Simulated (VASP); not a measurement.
Wanted: the native input for a VASP 6.6.1 run.

```
Task                   : single point
Functional             : PBE
Potentials or basis    : VASP PAW PBE potentials, release 64 (Be, Te, Se)
Cutoff                 : 600 eV
k mesh                 : 6 × 6 × 6
Occupations            : gaussian, width 0.02 eV
Spin                   : no spin polarisation
Dipole correction      : no
Further INCAR settings : ALGO = Normal; EDIFF = 1e-06; NBANDS = 26
```

The structure of Be4TeSe3 lies in POSCAR:

```
Be4TeSe3
1.0
    5.3045863926      0.0000000000      0.0000000000
    0.0000000000      5.3045863926      0.0000000000
    0.0000000000      0.0000000000      5.3045863926
Be Te Se
4 1 3
Direct
    0.2402067816      0.2402067816      0.2402067816
    0.7597932184      0.7597932184      0.2402067816
    0.7597932184      0.2402067816      0.7597932184
    0.2402067816      0.7597932184      0.7597932184
    0.5000000000      0.5000000000      0.5000000000
    0.5000000000      0.0000000000      0.0000000000
    0.0000000000      0.5000000000      0.0000000000
    0.0000000000      0.0000000000      0.5000000000
```

The cell was generated, and may not be a known phase.

The input as run:

INCAR

```
PREC = Accurate
ENCUT = 600
EDIFF = 1E-6
ISMEAR = 0
SIGMA = 0.02
LREAL = F
LASPH = T
NELM = 120
ALGO = Normal
ISIF = 2
LWAVE = F
LCHARG = T
GGA = PE
LELF = T
LVHAR = T
NBANDS = 26
GGA_COMPAT = F
```

KPOINTS

```
Automatic mesh
0
Gamma
  6 6 6
```

Potentials or basis: VASP PAW PBE potentials, release 64 (Be, Te, Se).

The run is started by

```sh
$ cat potpaw_PBE.64/Be/POTCAR potpaw_PBE.64/Te/POTCAR potpaw_PBE.64/Se/POTCAR > POTCAR
$ mpirun -np 1 vasp_std > vasp.out
```

Results of the run:

The pressure is 0.2 GPa. The largest force is 0.009 eV/Å. The band gap on the k mesh is 2.06 eV.

Caveat: spin-orbit coupling is left out, which moves the levels of the heavy elements.

Run time: 78 s on 1 thread of Intel Xeon 8481C (shared host), peak memory 0.31 GiB.
